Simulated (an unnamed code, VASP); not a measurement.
## CdF2 in VASP and in the unnamed code

```xyz
3
Lattice="0.0000 2.7407 2.7407 2.7407 0.0000 2.7407 2.7407 2.7407 0.0000" Properties=species:S:1:pos:R:3 pbc="T T T"
Cd    0.0000    0.0000    0.0000
F     1.3703    1.3703    1.3703
F     4.1110    4.1110    4.1110
```

Alike in both runs: task single point; functional PBE; k mesh 8 × 8 × 8; occupations gaussian, width 0.02 eV; no spin polarisation.

|  | VASP | unnamed code |
| --- | --- | --- |
| version | VASP 6.6.1 | unnamed code |
| potentials or method | VASP PAW PBE potentials, release 64 (Cd, F) | scalar-relativistic, plane waves, PAW |
| plane-wave cutoff (eV) | 600 | 420 |
| valence electrons in the cell | 26 | 34 |

```tsv
	VASP	unnamed code	unnamed code less VASP
gap on the k mesh at the Fermi level (eV)	2.89	2.91	+0.027
least direct gap on the mesh (eV)	3.45	3.47	+0.026
pressure (GPa)	0.4	0.0	-0.36
```

VASP's potentials hold 26 valence electrons a cell and the unnamed code's 34, so a difference there can come from the potentials and not from the codes.

Run times:

|  | VASP | unnamed code |
| --- | --- | --- |
| wall time | not given | 0.94 s |
| run on | 1 core | 2 threads |
| processor | Intel Xeon 8259CL | Intel Xeon 6975P-C (Granite Rapids) |
| launch command | `mpirun -np 1 vasp_std > vasp.out` | `dft run input.yaml --threads 2 --pin off --max-ram 5120MiB --backend cpu --events-out ev --progress --plain --runs-dir out` |

Each time is that of a single run on a shared host, so it is rough. A time includes anything else that the run computed. The unnamed code was a development build.
